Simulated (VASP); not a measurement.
Write the native input for VASP 6.6.1 that does the following.

```yaml
Task: single point
Functional: PBE
Dispersion: D3(BJ)
Potentials_or_basis: VASP PAW PBE potentials, release 64 (Sb, Bi_d)
Cutoff: 400 eV
k_mesh: 9 × 9 × 1
Occupations: gaussian, width 0.02 eV
Spin: no spin polarisation
Dipole_correction: yes
Further_INCAR_settings: ALGO = Normal; EDIFF = 1e-06; NBANDS = 17; NELMDL = -8
```

The structure of BiSb lies in POSCAR:

```
BiSb
1.0
    4.3510000000      0.0000000000      0.0000000000
   -2.1755000000      3.7680765319      0.0000000000
    0.0000000000      0.0000000000     28.0000000000
Sb Bi
1 1
Direct
    0.3333333333      0.6666666667      0.5195000000
    0.6666666667      0.3333333333      0.4805000000
```

One way to write it, as run:

INCAR

```
SYSTEM = BiSb
PREC     = Accurate       ! precision mode
ENCUT    = 400            ! plane-wave cutoff, eV
EDIFF    = 1E-6           ! SCF threshold, eV
ISMEAR   = 0              ! smearing method
SIGMA    = 0.02           ! smearing width, eV
LREAL    = .FALSE.        ! projectors in reciprocal space
LASPH    = .TRUE.         ! aspherical terms in the spheres
NELM     = 120            ! most SCF steps
ALGO     = Normal         ! electronic algorithm
ISIF     = 2              ! what is computed and relaxed
LWAVE    = .FALSE.        ! write WAVECAR
LCHARG   = .FALSE.        ! write CHGCAR
LDIPOL   = .TRUE.       
IDIPOL   = 3            
DIPOL    = 0.5 0.5 0.500
GGA      = PE             ! functional
IVDW     = 12             ! dispersion correction
NBANDS   = 17             ! bands
GGA_COMPAT= .FALSE.      
NELMDL   = -8
```

KPOINTS

```
regular mesh
0
G
  9 9 1
  0 0 0
```

Potentials or basis: VASP PAW PBE potentials, release 64 (Sb, Bi_d).

Command:

```sh
$ cat potpaw_PBE.64/Sb/POTCAR potpaw_PBE.64/Bi_d/POTCAR > POTCAR
$ mpirun -np 1 vasp_std > vasp.out
```

It gave:

The largest force is 3.370 eV/Å, the band gap on the k mesh is 0.14 eV (least direct gap 0.46 eV) and the dispersion energy per atom is -0.217 eV.

Caveat: spin-orbit coupling is left out, which moves the levels of the heavy elements.

Wall time 95 s on 1 thread of Intel Xeon 8481C, on a shared host, peak memory 0.38 GiB.
